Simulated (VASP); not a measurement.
# HfH2 (Fd-3m) in VASP: further runs

HfH2 is run at these levels: PBE; tasks: single point, relaxation of cell and atoms.

Everything below comes from runs of VASP 6.6.1. Logs are shortened: lines on timing, memory, paths and dates and some standing lists are left out, and cuts for length are marked.

### 1 The cell of the first run

It takes space group Fd-3m (No. 227, cubic). Conventional cell: a = 6.320 Å, b = 6.320 Å, c = 6.320 Å, α = 90.00°, β = 90.00°, γ = 90.00°. Hf (site symmetry -43m) has 12 H at 2.62 Å and 4 Hf at 2.74 Å within 3.5 Å. H (site symmetry -3m) has 6 H at 2.23 Å and 6 Hf at 2.62 Å within 3.0 Å.

### 2 Single point, PBE

Contents of INCAR:

```
  PREC = Accurate
  ENCUT = 520
  EDIFF = 1E-6
  ISMEAR = 0
  SIGMA = 0.1
  LREAL = False
  LASPH = True
  NELM = 80
  ALGO = Normal
  ISIF = 2
  LWAVE = False
  LCHARG = False
  GGA = PE
  NBANDS = 21
```

Contents of KPOINTS:

```
regular mesh
0
Gamma
  6 6 6
```

Contents of POSCAR:

```
HfH2
1.0
    0.0000000000      3.1600564938      3.1600564938
    3.1600564938      0.0000000000      3.1600564938
    3.1600564938      3.1600564938      0.0000000000
Hf H
2 4
Direct
    0.0000000000      0.0000000000      0.0000000000
    0.2500000000      0.2500000000      0.2500000000
    0.6250000000      0.6250000000      0.6250000000
    0.1250000000      0.6250000000      0.6250000000
    0.6250000000      0.6250000000      0.1250000000
    0.6250000000      0.1250000000      0.6250000000
```

Potentials or basis: VASP PAW PBE potentials, release 64 (Hf_pv, H).

Launch:

```console
$ cat potpaw_PBE.64/Hf_pv/POTCAR potpaw_PBE.64/H/POTCAR > POTCAR
$ mpirun -np 1 vasp_std > vasp.out
```

OUTCAR:

```text
PREC = Accurate
   ENCUT = 520
   EDIFF = 1E-6
   ISMEAR = 0
   LREAL = False
   LASPH = True
   NELM = 80
   ISIF = 2
   GGA = PE

 ion  position               nearest neighbor table
   1  0.000  0.000  0.000-   2 2.74   2 2.74   2 2.74   2 2.74
   2  0.250  0.250  0.250-   1 2.74   1 2.74   1 2.74   1 2.74
   3  0.625  0.625  0.625-
   4  0.125  0.625  0.625-
   5  0.625  0.625  0.125-
   6  0.625  0.125  0.625-

  LATTYP: Found a face centered cubic cell.
 ALAT       =     6.3201129876

  Lattice vectors:

 A1 = (   0.0000000000,   3.1600564938,   3.1600564938)
 A2 = (   3.1600564938,   0.0000000000,   3.1600564938)
 A3 = (   3.1600564938,   3.1600564938,   0.0000000000)

Analysis of symmetry for initial positions (statically):
=====================================================================
 Subroutine PRICEL returns:
 Original cell was already a primitive cell.

 Routine SETGRP: Setting up the symmetry group for a
 face centered cubic supercell.

 Subroutine GETGRP returns: Found 48 space group operations
 (whereof 24 operations were pure point group operations)
 out of a pool of 48 trial point group operations.

The static configuration has the point symmetry T_d .
 The point group associated with its full space group is O_h .

Analysis of symmetry for dynamics (positions and initial velocities):
=====================================================================
 Subroutine PRICEL returns:
 Original cell was already a primitive cell.

 Routine SETGRP: Setting up the symmetry group for a
 face centered cubic supercell.

 Subroutine GETGRP returns: Found 48 space group operations
 (whereof 24 operations were pure point group operations)
 out of a pool of 48 trial point group operations.

The dynamic configuration has the point symmetry T_d .
 The point group associated with its full space group is O_h .

 Subroutine INISYM returns: Found 48 space group operations
 (whereof 24 operations are pure point group operations),
 and found     1 'primitive' translations

----------------------------------------------------------------------------------------

                                     Primitive cell

  volume of cell :      63.1124

  direct lattice vectors                    reciprocal lattice vectors
     0.000000000  3.160056494  3.160056494    -0.158225019  0.158225019  0.158225019
     3.160056494  0.000000000  3.160056494     0.158225019 -0.158225019  0.158225019
     3.160056494  3.160056494  0.000000000     0.158225019  0.158225019 -0.158225019

  length of vectors
     4.468994751  4.468994751  4.468994751     0.274053773  0.274053773  0.274053773

  position of ions in fractional coordinates (direct lattice)
     0.000000000  0.000000000  0.000000000
     0.250000000  0.250000000  0.250000000
     0.625000000  0.625000000  0.625000000
     0.125000000  0.625000000  0.625000000
     0.625000000  0.625000000  0.125000000
     0.625000000  0.125000000  0.625000000

  ion indices of the primitive-cell ions
   primitive index   ion index
                 1           1
                 2           2
                 3           3
                 4           4
                 5           5
                 6           6

----------------------------------------------------------------------------------------

 KPOINTS: regular mesh

Automatic generation of k-mesh.
 Grid dimensions read from file:
 generate k-points for:    6    6    6

 Generating k-lattice:

  Cartesian coordinates                     Fractional coordinates (reciprocal lattice)
    -0.026370837  0.026370837  0.026370837     0.166666667  0.000000000  0.000000000
     0.026370837 -0.026370837  0.026370837     0.000000000  0.166666667  0.000000000
     0.026370837  0.026370837 -0.026370837     0.000000000  0.000000000  0.166666667

  Length of vectors
     0.045675629  0.045675629  0.045675629

  Shift w.r.t. Gamma in fractional coordinates (k-lattice)
     0.000000000  0.000000000  0.000000000

 Subroutine IBZKPT returns following result:
 ===========================================

 Found     16 irreducible k-points:

 Following reciprocal coordinates:
            Coordinates               Weight
  0.000000  0.000000  0.000000      1.000000
  0.166667  0.000000  0.000000      8.000000
  0.333333  0.000000  0.000000      8.000000
  0.500000  0.000000  0.000000      4.000000
  0.166667  0.166667  0.000000      6.000000
  0.333333  0.166667  0.000000     24.000000
[... 8 lines left out ...]
 -0.333333  0.333333  0.166667     24.000000
 -0.333333  0.500000  0.166667     12.000000
   k-points           NKPTS =     16   k-points in BZ     NKDIM =     16   number of bands    NBANDS=     21
   number of dos      NEDOS =    301   number of ions     NIONS =      6
   total plane-waves  NPLWV =  46656
   dimension x,y,z NGX =    36 NGY =   36 NGZ =   36
   dimension x,y,z NGXF=    72 NGYF=   72 NGZF=   72
   ions per type =               2   4
   NGX,Y,Z   is equivalent  to a cutoff of  13.39, 13.39, 13.39 a.u.
   NGXF,Y,Z  is equivalent  to a cutoff of  26.78, 26.78, 26.78 a.u.
 SYSTEM =  unknown system
   PREC   = accura    normal or accurate (medium, high low for compatibility)
   ISTART =      0    job   : 0-new  1-cont  2-samecut
   ICHARG =      2    charge: 1-file 2-atom 10-const
   ISPIN  =      1    spin polarized calculation?
   LNONCOLLINEAR =      F non collinear calculations
   LSORBIT =      F    spin-orbit coupling
   LASPH  =      T    aspherical Exc in radial PAW
   ENCUT  =  520.0 eV  38.22 Ry    6.18 a.u.   8.31  8.31  8.31*2*pi/ulx,y,z
   NELM   =     80;   NELMIN=  2; NELMDL= -5     # of ELM steps
   EDIFF  = 0.1E-05   stopping-criterion for ELM
   LREAL  =      F    real-space projection
   EDIFFG = 0.1E-04   stopping-criterion for IOM
   NSW    =      0    number of steps for IOM
   IBRION =     -1    ionic relax: 0-MD 1-quasi-New 2-CG
   NFREE  =      0    steps in history (QN), initial steepest desc. (CG)
   ISIF   =      2    stress and relaxation
   ISYM   =      2    0-nonsym 1-usesym 2-fastsym
   POTIM  = 0.5000    time-step for ionic-motion
   TEBEG  =    0.0;   TEEND  =   0.0 temperature during run
   PSTRESS=    0.0 pullay stress
   NELECT =      24.0000    total number of electrons
   NUPDOWN=      -1.0000    fix difference up-down
   EMIN   =  10.00;   EMAX   =-10.00  energy-range for DOS
   EFERMI =   0.00;   METHOD = LEGACY
   ISMEAR =     0;   SIGMA  =   0.10  broadening in eV -4-tet -1-fermi 0-gaus
   EFERMI_NEDOS =   21; number of points for ismear=-14 and -15
   IALGO  =     38    algorithm
   IMIX   =      4    mixing-type and parameters
     AMIX     =   0.40;   BMIX     =  1.00
     AMIX_MAG =   1.60;   BMIX_MAG =  1.00
  volume/ion in A,a.u.               =      10.52        70.98
  Fermi-wavevector in a.u.,A,eV,Ry     =   1.186061  2.241331 19.139873  1.406741
  Thomas-Fermi vector in A             =   2.322242
   LORBIT       =      0    0 simple, 1 ext, 2 COOP (PROOUT), +10 PAW based schemes
   GGA     = PE    functional components
   LHFCALC =     F    Hartree Fock is set to
   AEXX    =    0.0000 exact exchange contribution
   IVDW    =     0    specifies the selected vdW correction
   LEPSILON=     F    determine dielectric tensor
   LRPA    =     F    only Hartree local field effects (RPA)
 non-spin polarized calculation
 Gauss-broadening in eV      SIGMA  =   0.10
  energy-cutoff  :      520.00
  volume of cell :       63.11
 maximum number of plane-waves:      1724
 NGX is ok and might be reduce to    36
   NGX = 17   NGY = 17   NGZ = 17

 number of electron      24.0000002 magnetization

 Free energy of the ion-electron system (eV)
  ---------------------------------------------------
  ext. energy  EPLUGINS =         0.00000000
  ---------------------------------------------------
  free energy    TOTEN  =       -27.97099703 eV

  energy without entropy =      -27.94134795  energy(sigma->0) =      -27.95617249

 E-fermi :   3.3851     XC(G=0): -10.6614

 val. band max:        3.3706348798   @ k =   0.1667   0.1667   0.0000
 cond. band min:       3.3899430736   @ k =   0.3333   0.3333   0.0000
 fundamental gap:      0.0193081937
 Fermi energy:         3.3850671069

 k-point     1 :       0.0000    0.0000    0.0000
  band No.  band energies     occupation
      1     -27.7764      2.00000
      2     -27.7764      2.00000
      3     -27.7764      2.00000
      4     -27.0077      2.00000
      5     -27.0077      2.00000
      6     -27.0077      2.00000
[... 13 lines left out ...]
     20       9.3571      0.00000
     21       9.5061      0.00000

 k-point     2 :       0.1667    0.0000    0.0000
  band No.  band energies     occupation
      1     -27.8000      2.00000
      2     -27.8000      2.00000
      3     -27.7758      2.00000
      4     -27.0144      2.00000
      5     -26.9826      2.00000
      6     -26.9826      2.00000
[... 13 lines left out ...]
     20       9.2031      0.00000
     21       9.2031      0.00000

 k-point     3 :       0.3333    0.0000    0.0000
  band No.  band energies     occupation
      1     -27.8433      2.00000
      2     -27.8433      2.00000
      3     -27.7773      2.00000
      4     -27.0246      2.00000
      5     -26.9365      2.00000
      6     -26.9365      2.00000
[... 13 lines left out ...]
     20       8.6360      0.00000
     21       9.2312      0.00000
[... 265 lines left out ...]
 k-point    15 :      -0.3333    0.3333    0.1667
  band No.  band energies     occupation
      1     -27.9631      2.00000
      2     -27.9190      2.00000
      3     -27.5490      2.00000
      4     -27.2554      2.00000
      5     -26.8588      2.00000
      6     -26.8215      2.00000
[... 13 lines left out ...]
     20       8.9815      0.00000
     21       9.1339      0.00000

 k-point    16 :      -0.3333    0.5000    0.1667
  band No.  band energies     occupation
      1     -27.9554      2.00000
      2     -27.9554      2.00000
      3     -27.4049      2.00000
      4     -27.4049      2.00000
      5     -26.8235      2.00000
      6     -26.8235      2.00000
[... 13 lines left out ...]
     20       8.2260      0.00000
     21       9.6085      0.00000

------------------------ aborting loop because EDIFF is reached ----------------------------------------

  FORCE on cell =-STRESS in cart. coord.  units (eV):
  Direction    XX          YY          ZZ          XY          YZ          ZX
  --------------------------------------------------------------------------------------
  -------------------------------------------------------------------------------------
  Total       -0.1644083     -0.1644083     -0.1644083      0.0000000      0.0000000      0.0000000
  in kB       -4.1736860     -4.1736860     -4.1736860      0.0000000      0.0000000      0.0000000
  external PRESSURE =      -4.1736860 kB  Pullay stress =       0.0000000 kB

 VOLUME and BASIS-vectors are now :
 -----------------------------------------------------------------------------
  energy-cutoff  :      520.00
  volume of cell :       63.11
      direct lattice vectors                 reciprocal lattice vectors
     0.000000000  3.160056494  3.160056494    -0.158225019  0.158225019  0.158225019
     3.160056494  0.000000000  3.160056494     0.158225019 -0.158225019  0.158225019
     3.160056494  3.160056494  0.000000000     0.158225019  0.158225019 -0.158225019

 POSITION                                       TOTAL-FORCE (eV/Angst)
 -----------------------------------------------------------------------------------
      0.00000      0.00000      0.00000         0.000000     -0.000000     -0.000000
      1.58003      1.58003      1.58003        -0.000000      0.000000      0.000000
      3.95007      3.95007      3.95007         0.000000      0.000000      0.000000
      3.95007      2.37004      2.37004         0.000000      0.000000      0.000000
      2.37004      2.37004      3.95007         0.000000      0.000000      0.000000
      2.37004      3.95007      2.37004         0.000000      0.000000      0.000000
 -----------------------------------------------------------------------------------
    total drift:                                0.000000     -0.000000      0.000000

  FREE ENERGIE OF THE ION-ELECTRON SYSTEM (eV)
  ---------------------------------------------------
  free  energy   TOTEN  =       -27.9709970289 eV

  energy  without entropy=      -27.9413479452  energy(sigma->0) =      -27.95617249
```

Wall time 13 s (1 thread of Intel Xeon Platinum 8488C (Sapphire Rapids), shared host); peak memory 0.2 GiB.

Results:

- Free energy: -27.9710 eV
- Pressure: -0.4 GPa
- Band gap on the k mesh: zero (band 12 reaches 3.69 eV, above the bottom of band 13 at 3.13 eV)

Levels at points of the mesh, in eV from the Fermi level:
| k point | band 8 | band 9 | band 10 | band 11 | band 12 | band 13 | band 14 | band 15 | band 16 | band 17 |
| --- | --- | --- | --- | --- | --- | --- | --- | --- | --- | --- |
| (0.00, 0.00, 0.00) | -2.23 | -2.23 | -2.23 | -1.15 | -1.15 | 1.25 | 1.25 | 1.25 | 2.94 | 2.94 |
| (0.50, 0.00, 0.00) | -5.74 | -3.08 | -3.08 | -0.32 | -0.22 | -0.22 | 1.72 | 2.62 | 2.62 | 3.89 |
| (0.50, 0.50, 0.00) | -5.85 | -1.76 | -1.76 | -1.72 | -1.72 | 0.15 | 0.15 | 1.67 | 1.67 | 4.42 |

Caveat: spin-orbit coupling is left out, which moves the levels of the heavy elements.

### 3 Relaxation of cell and atoms, PBE

This run uses another cell than the first one, of 8.84 Å³/atom, 0.840 times its volume.

Contents of INCAR:

```
SYSTEM = HfH2
PREC = Accurate ; ENCUT = 600
EDIFF = 1E-6 ; ISMEAR = 0
SIGMA = 0.1 ; LREAL = .False.
LASPH = .True. ; NELM = 60
ALGO = Normal ; ISIF = 3
LWAVE = .False. ; LCHARG = .False.
GGA = PE ; IBRION = 2
NSW = 90 ; EDIFFG = -0.04
```

Contents of KPOINTS:

```
Automatic mesh
0
Gamma
  6 6 6
  0 0 0
```

POSCAR: that of step 2 with these lines changed.

```diff
@@ -2,5 +2,5 @@
 1.0
-    0.0000000000      3.1600564938      3.1600564938
-    3.1600564938      0.0000000000      3.1600564938
-    3.1600564938      3.1600564938      0.0000000000
+    0.0000000000      2.9820391230      2.9820391230
+    2.9820391230      0.0000000000      2.9820391230
+    2.9820391230      2.9820391230      0.0000000000
 Hf H
```

Potentials or basis: VASP PAW PBE potentials, release 64 (Hf_pv, H).

Launch:

```console
$ cat potpaw_PBE.64/Hf_pv/POTCAR potpaw_PBE.64/H/POTCAR > POTCAR
$ mpirun -np 1 vasp_std > vasp.out
```

It took 30 s on 1 thread of Intel Xeon Platinum 8488C (Sapphire Rapids), shared host; peak memory 0.21 GiB.

Results (log left out):

| Item | Value |
| --- | --- |
| Free energy | -27.9675 eV |
| Relaxed volume | 10.53 Å³/atom |
| Relaxed cell | a = 4.471 Å, b = 4.471 Å, c = 4.471 Å, α = 60.00°, β = 60.00°, γ = 60.00° |
| Space group after relaxing (to 0.05 Å) | Fd-3m (No. 227) |
| Energy gained by relaxing | 80.9 meV/atom |
| Ionic steps | 3 |
| Pressure after relaxing | -0.5 GPa |
| Band gap on the k mesh | zero (band 12 reaches 3.68 eV, above the bottom of band 13 at 3.12 eV) |

Step by step:
| step | energy change (eV) | largest force (eV/Å) | pressure (GPa) | volume (Å³) |
| --- | --- | --- | --- | --- |
| 1 | 0.0000 | 0.0000 | 18.19 | 53.04 |
| 2 | -0.4737 | 0.0000 | 2.35 | 61.12 |
| 3 | -0.4854 | 0.0000 | -0.52 | 63.21 |

Final structure:
```cif
data_structure
_symmetry_space_group_name_H-M 'P 1'
_symmetry_Int_Tables_number 1
_cell_length_a 4.4713
_cell_length_b 4.4713
_cell_length_c 4.4713
_cell_angle_alpha 60.000
_cell_angle_beta 60.000
_cell_angle_gamma 60.000
_cell_volume 63.21
loop_
_atom_site_label
_atom_site_type_symbol
_atom_site_fract_x
_atom_site_fract_y
_atom_site_fract_z
_atom_site_occupancy
Hf1 Hf 0.00000 0.00000 0.00000 1
Hf2 Hf 0.25000 0.25000 0.25000 1
H1 H 0.62500 0.62500 0.62500 1
H2 H 0.12500 0.62500 0.62500 1
H3 H 0.62500 0.62500 0.12500 1
H4 H 0.62500 0.12500 0.62500 1
```

Levels at points of the mesh, in eV from the Fermi level:
| k point | band 10 | band 11 | band 12 | band 13 | band 14 | band 15 |
| --- | --- | --- | --- | --- | --- | --- |
| (0.00, 0.00, 0.00) | -2.22 | -1.15 | -1.15 | 1.25 | 1.25 | 1.25 |
| (0.50, 0.00, 0.00) | -3.08 | -0.32 | -0.22 | -0.22 | 1.71 | 2.62 |
| (0.50, 0.50, 0.00) | -1.76 | -1.71 | -1.71 | 0.15 | 0.15 | 1.67 |

Caveat: the volume moved by over 15 % at a fixed basis, so the end points are rough; spin-orbit coupling is left out, which moves the levels of the heavy elements.
